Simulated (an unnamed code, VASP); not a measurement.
## Sr2TlO3: VASP beside the unnamed code

The input INCAR:

```
SYSTEM = Sr2TlO3
ALGO = Normal
EDIFF = 1E-7
EDIFFG = -0.04
ENCUT = 600
GGA = PE
GGA_COMPAT = .False.
IBRION = 2
ISIF = 3
ISMEAR = 0
LASPH = .True.
LCHARG = .False.
LREAL = .False.
LWAVE = .False.
NELM = 120
NELMIN = 4
NSW = 90
PREC = Accurate
SIGMA = 0.1
```

KPOINTS

```
k-points
0
Gamma
  6 6 1
  0 0 0
```

POSCAR

```
Sr2TlO3
1.0
    3.5847139770      0.0000000000      0.0000000000
   -1.7923569885      3.1044533694      0.0000000000
    0.0000000000      0.0000000000     20.6675691836
Sr Tl O
4 2 6
Direct
    0.3333333333      0.6666666667      0.9280000000
    0.6666666667      0.3333333333      0.4280000000
    0.6666666667      0.3333333333      0.0720000000
    0.3333333333      0.6666666667      0.5720000000
    0.0000000000      0.0000000000      0.2500000000
    0.0000000000      0.0000000000      0.7500000000
    0.0000000000      0.0000000000      0.5000000000
    0.0000000000      0.0000000000      0.0000000000
    0.3333333333      0.6666666667      0.3650000000
    0.6666666667      0.3333333333      0.8650000000
    0.6666666667      0.3333333333      0.6350000000
    0.3333333333      0.6666666667      0.1350000000
```

Input for the unnamed code:

```yaml
crystal:
  lattice:
    - [3.584713977, 0.0, 0.0]
    - [-1.7923569885, 3.1044533694, 0.0]
    - [0.0, 0.0, 20.6675691836]
  atoms:
    - { symbol: Sr, position: [0.3333333333, 0.6666666667, 0.928] }
    - { symbol: Sr, position: [0.6666666667, 0.3333333333, 0.428] }
    - { symbol: Sr, position: [0.6666666667, 0.3333333333, 0.072] }
    - { symbol: Sr, position: [0.3333333333, 0.6666666667, 0.572] }
    - { symbol: Tl, position: [0.0, 0.0, 0.25] }
    - { symbol: Tl, position: [0.0, 0.0, 0.75] }
    - { symbol: O, position: [0.0, 0.0, 0.5] }
    - { symbol: O, position: [0.0, 0.0, 0.0] }
    - { symbol: O, position: [0.3333333333, 0.6666666667, 0.365] }
    - { symbol: O, position: [0.6666666667, 0.3333333333, 0.865] }
    - { symbol: O, position: [0.6666666667, 0.3333333333, 0.635] }
    - { symbol: O, position: [0.3333333333, 0.6666666667, 0.135] }
basis:
  ecutwfc: 420
kpoints:
  mp_grid: { grid: [6, 6, 1] }
hamiltonian:
  xc: pbe
scf:
  occupations: { method: gaussian, width: 0.1 }
  lower_state_search: "off"
output:
  forces: true
  stress: true
  eigenvalues: true
relax:
  adjacent_minimum: "off"
  f_tol: 0.04
  max_steps: 70
  cell: { stress_tol: 0.4 }
```

Alike in both runs: task relaxation of cell and atoms; functional PBE; k mesh 6 × 6 × 1; occupations gaussian, width 0.1 eV; no spin polarisation.

|  | VASP | unnamed code |
| --- | --- | --- |
| version | VASP 6.6.1 | unnamed code |
| potentials or method | VASP PAW PBE potentials, release 64 (Sr_sv, Tl_d, O) | scalar-relativistic, plane waves, PAW |
| plane-wave cutoff (eV) | 600 | 420 |
| valence electrons in the cell | 102 | 102 |

VASP gave:

| Item | Value |
| --- | --- |
| gap on the k mesh at the Fermi level, each at its own relaxed structure (eV) | none |
| relaxed volume (Å³/atom) | 17.39 |
| relaxed length of the cell vector where the two differ most in proportion (Å) | 3.675 |

Which values does the unnamed code return?

gap on the k mesh at the Fermi level, each at its own relaxed structure (eV): none; relaxed volume (Å³/atom): 17.33; relaxed length of the cell vector where the two differ most in proportion (Å): 3.666.

A gap of «none» marks a metal or a gap that the smearing closes.

Neither program's run includes spin-orbit coupling.

Time and hardware:

- unnamed code: 61 s of wall time on 1 thread of an Arm Neoverse V1, started by `dft run input.yaml --threads 1 --pin off --max-ram 2560MiB --backend cpu --events-out ev --progress --plain --runs-dir out`.

Each run was timed once on a shared host, so it is rough. The unnamed code's time covers its whole relaxation, of 8 steps. The unnamed code was a development build.
